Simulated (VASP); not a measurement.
Here is a VASP 6.6.1 calculation.

The input INCAR:

```
SYSTEM = Dy2Be3O
PREC = Accurate
ENCUT = 800
EDIFF = 1E-6
ISMEAR = 0
SIGMA = 0.1
LREAL = .False.
LASPH = .True.
NELM = 300
ALGO = All
ISIF = 2
LWAVE = .False.
LCHARG = .False.
GGA = PE
NBANDS = 35
GGA_COMPAT = .False.
LMAXMIX = 6
ISEARCH = 1
KPAR = 4
```

KPOINTS

```
Automatic mesh
0
Gamma
  6 6 6
  0 0 0
```

File POSCAR:

```
Dy2Be3O
1.0
    2.4461823300      1.4123040300      3.5616143600
   -2.4461823300      1.4123040300      3.5616143600
    0.0000000000     -2.8246080500      3.5616143600
Dy Be O
2 3 1
Direct
    0.3743034900      0.3743034900      0.3743034900
    0.6256965100      0.6256965100      0.6256965100
    0.0000000000      0.0000000000      0.5000000000
    0.0000000000      0.5000000000      0.0000000000
    0.5000000000      0.0000000000      0.0000000000
    0.0000000000      0.0000000000      0.0000000000
```

Potentials or basis: VASP PAW PBE potentials, release 64 (Dy, Be, O).

Run with:

```sh
$ cat potpaw_PBE.64/Dy/POTCAR potpaw_PBE.64/Be/POTCAR potpaw_PBE.64/O/POTCAR > POTCAR
$ mpirun -np 4 vasp_std > vasp.out
```

(1) What does it give for the band gap on the k mesh?

(2) What does it give for the largest force?

Answers

(1) zero (bands 26 and 27 overlap by 0.06 eV).

(2) 0.789 eV/Å.

Caveat: spin-orbit coupling is left out, which moves the levels of the heavy elements; the run has no spin polarisation; semilocal functionals describe open f shells poorly, which spoils levels, moments and volumes.

Time and hardware: the PBE single point behind this (6 atoms in its input) took 7.4 min on 4 MPI ranks of Intel Xeon Platinum 8259CL (Skylake/Cascade Lake). The host was shared with other jobs, which can slow a run.
